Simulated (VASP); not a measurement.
# Ru (P6_3/mmc) in VASP: a series of runs, part 2 of 2

VASP 6.6.1. The steps go on from the part before.

### Step 3. Single point, PBEsol (13.32 Å³/atom)

This run uses another cell than the first one, of 13.32 Å³/atom.

File POSCAR:

```
Ru
1.0
    2.6896849338      0.0000000000      0.0000000000
   -1.3448424669      2.3293354808      0.0000000000
    0.0000000000      0.0000000000      4.2516984976
Ru
2
Direct
    0.3333333333      0.6666666667      0.2500000000
    0.6666666667      0.3333333333      0.7500000000
```

File INCAR.step1:

```
PREC     = Accurate       # precision mode
ENCUT    = 520            # plane-wave cutoff, eV
EDIFF    = 1E-7           # SCF threshold, eV
ISMEAR   = -1             # smearing method
SIGMA    = 0.05           # smearing width, eV
LREAL    = F              # projectors in reciprocal space
LASPH    = T              # aspherical terms in the spheres
NELM     = 100            # most SCF steps
ALGO     = Normal         # electronic algorithm
ISIF     = 2              # what is computed and relaxed
LWAVE    = F              # write WAVECAR
LCHARG   = T              # write CHGCAR
LMAXMIX  = 4              # l up to which the mixer works
GGA      = PS             # functional
NBANDS   = 21             # bands
```

File KPOINTS.step1:

```
Automatic mesh
0
Gamma
  18 18 10
```

File INCAR.step2:

```
PREC     = Accurate       # precision mode
ENCUT    = 520            # plane-wave cutoff, eV
EDIFF    = 1E-7           # SCF threshold, eV
ISMEAR   = -5             # smearing method
SIGMA    = 0.05           # smearing width, eV
LREAL    = F              # projectors in reciprocal space
LASPH    = T              # aspherical terms in the spheres
NELM     = 100            # most SCF steps
ALGO     = Normal         # electronic algorithm
ISIF     = 2              # what is computed and relaxed
LWAVE    = F              # write WAVECAR
LCHARG   = F              # write CHGCAR
LMAXMIX  = 4              # l up to which the mixer works
GGA      = PS             # functional
LORBIT   = 11             # projections on sites
NBANDS   = 21             # bands
NEDOS    = 1001           # points of the DOS
ICHARG   = 11             # starting density
```

File KPOINTS.step2:

```
Automatic mesh
0
Gamma
  27 27 15
```

Potentials or basis: VASP PAW PBE potentials, release 64 (Ru_pv).

The run is started by

```console
cat potpaw_PBE.64/Ru_pv/POTCAR > POTCAR
cp INCAR.step1 INCAR
cp KPOINTS.step1 KPOINTS
mpirun -np 1 vasp_std > vasp.out
cp INCAR.step2 INCAR
cp KPOINTS.step2 KPOINTS
mpirun -np 1 vasp_std > vasp.out
```

OUTCAR:

```text
PREC = Accurate
   ENCUT = 520
   EDIFF = 1E-7
   ISMEAR = -5
   LREAL = F
   LASPH = T
   NELM = 100
   ISIF = 2
   GGA = PS
   LORBIT = 11
   ICHARG = 11

 ion  position               nearest neighbor table
   1  0.333  0.667  0.250-   2 2.63   2 2.63   2 2.63   2 2.63   2 2.63   2 2.63
   2  0.667  0.333  0.750-   1 2.63   1 2.63   1 2.63   1 2.63   1 2.63   1 2.63

  LATTYP: Found a hexagonal cell.
 ALAT       =     2.6896849338
 C/A-ratio  =     1.5807422067

  Lattice vectors:

 A1 = (   2.6896849338,   0.0000000000,   0.0000000000)
 A2 = (  -1.3448424669,   2.3293354808,   0.0000000000)
 A3 = (   0.0000000000,   0.0000000000,   4.2516984976)

Analysis of symmetry for initial positions (statically):
=====================================================================
 Subroutine PRICEL returns:
 Original cell was already a primitive cell.

 Routine SETGRP: Setting up the symmetry group for a
 hexagonal supercell.

 Subroutine GETGRP returns: Found 24 space group operations
 (whereof 12 operations were pure point group operations)
 out of a pool of 24 trial point group operations.

The static configuration has the point symmetry D_3d.
 The point group associated with its full space group is D_6h.

Analysis of symmetry for dynamics (positions and initial velocities):
=====================================================================
 Subroutine PRICEL returns:
 Original cell was already a primitive cell.

 Routine SETGRP: Setting up the symmetry group for a
 hexagonal supercell.

 Subroutine GETGRP returns: Found 24 space group operations
 (whereof 12 operations were pure point group operations)
 out of a pool of 24 trial point group operations.

The dynamic configuration has the point symmetry D_3d.
 The point group associated with its full space group is D_6h.

[... 115 lines left out ...]
   ISMEAR =    -5;   SIGMA  =   0.05  broadening in eV -4-tet -1-fermi 0-gaus
   EFERMI_NEDOS =   21; number of points for ismear=-14 and -15
   IALGO  =     38    algorithm
   IMIX   =      4    mixing-type and parameters
     AMIX     =   0.40;   BMIX     =  1.00
     AMIX_MAG =   1.60;   BMIX_MAG =  1.00
  volume/ion in A,a.u.               =      13.32        89.88
  Fermi-wavevector in a.u.,A,eV,Ry     =   1.664545  3.145534 37.697798  2.770710
  Thomas-Fermi vector in A             =   2.751070
   LORBIT       =     11    0 simple, 1 ext, 2 COOP (PROOUT), +10 PAW based schemes
   GGA     = PS    functional components
   LHFCALC =     F    Hartree Fock is set to
   AEXX    =    0.0000 exact exchange contribution
   IVDW    =     0    specifies the selected vdW correction
   LEPSILON=     F    determine dielectric tensor
   LRPA    =     F    only Hartree local field effects (RPA)
 non-spin polarized calculation
 Fermi weights with tetrahedron method with Bloechl corrections
  energy-cutoff  :      520.00
  volume of cell :       26.64
 maximum number of plane-waves:       738
 NGX is ok and might be reduce to    20

 number of electron      27.9999997 magnetization

 Free energy of the ion-electron system (eV)
  ---------------------------------------------------
  ext. energy  EPLUGINS =         0.00000000
  ---------------------------------------------------
  free energy    TOTEN  =       -20.34160807 eV

  energy without entropy =      -20.34160807  energy(sigma->0) =      -20.34160807

 E-fermi :  13.0640     XC(G=0): -14.3995

 val. band max:       13.1008802274   @ k =   0.3704   0.0370   0.4000
 cond. band min:      13.0553936713   @ k =   0.2593   0.2222   0.0000
 fundamental gap:     -0.0454865560
 Fermi energy:        13.0640456761

 k-point     1 :       0.0000    0.0000    0.0000
  band No.  band energies     occupation
      1     -30.6238      2.00000
      2     -29.6226      2.00000
      3     -29.6226      2.00000
      4     -29.4400      2.00000
      5     -29.4400      2.00000
      6     -29.3957      2.00000
[... 565 lines left out ...]
     20      23.3142      0.00000
     21      23.9479      0.00000

 [... further k-points ...]
[... 5 lines left out ...]
  --------------------------------------------------------------------------------------
  -------------------------------------------------------------------------------------
  Total       -0.0385035     -0.0385035     -0.3635085      0.0000000     -0.0000000      0.0000000
  in kB       -2.3158757     -2.3158757    -21.8639798      0.0000000     -0.0000000      0.0000000
  external PRESSURE =      -8.8319104 kB  Pullay stress =       0.0000000 kB

 VOLUME and BASIS-vectors are now :
 -----------------------------------------------------------------------------
  energy-cutoff  :      520.00
  volume of cell :       26.64
      direct lattice vectors                 reciprocal lattice vectors
     2.689684934  0.000000000  0.000000000     0.371790758  0.214653494  0.000000000
    -1.344842467  2.329335481  0.000000000     0.000000000  0.429306988  0.000000000
     0.000000000  0.000000000  4.251698498     0.000000000  0.000000000  0.235200121

 POSITION                                       TOTAL-FORCE (eV/Angst)
 -----------------------------------------------------------------------------------
     -0.00000      1.55289      1.06292        -0.000000      0.000000      0.000000
      1.34484      0.77645      3.18877         0.000000      0.000000      0.000000
 -----------------------------------------------------------------------------------
    total drift:                               -0.000000      0.000000     -0.000000

  FREE ENERGIE OF THE ION-ELECTRON SYSTEM (eV)
  ---------------------------------------------------
  free  energy   TOTEN  =       -20.3416080658 eV

  energy  without entropy=      -20.3416080658  energy(sigma->0) =      -20.34160807

 total charge

# of ion       s       p       d       tot
------------------------------------------
    1        0.412   6.330   5.961  12.703
    2        0.412   6.330   5.961  12.703
--------------------------------------------------
tot          0.823  12.661  11.923  25.407
```

Wall time 2.7 min (1 thread of Intel Xeon Platinum 8259CL at 2.50GHz (Skylake/Cascade Lake), shared host); peak memory 0.38 GiB.

Results:

```yaml
Valence_electrons_inside_the_program's_atomic_spheres: Ru 12.70
```

Caveat: the PAW data sets were made with another functional, which shifts forces and pressure a little.
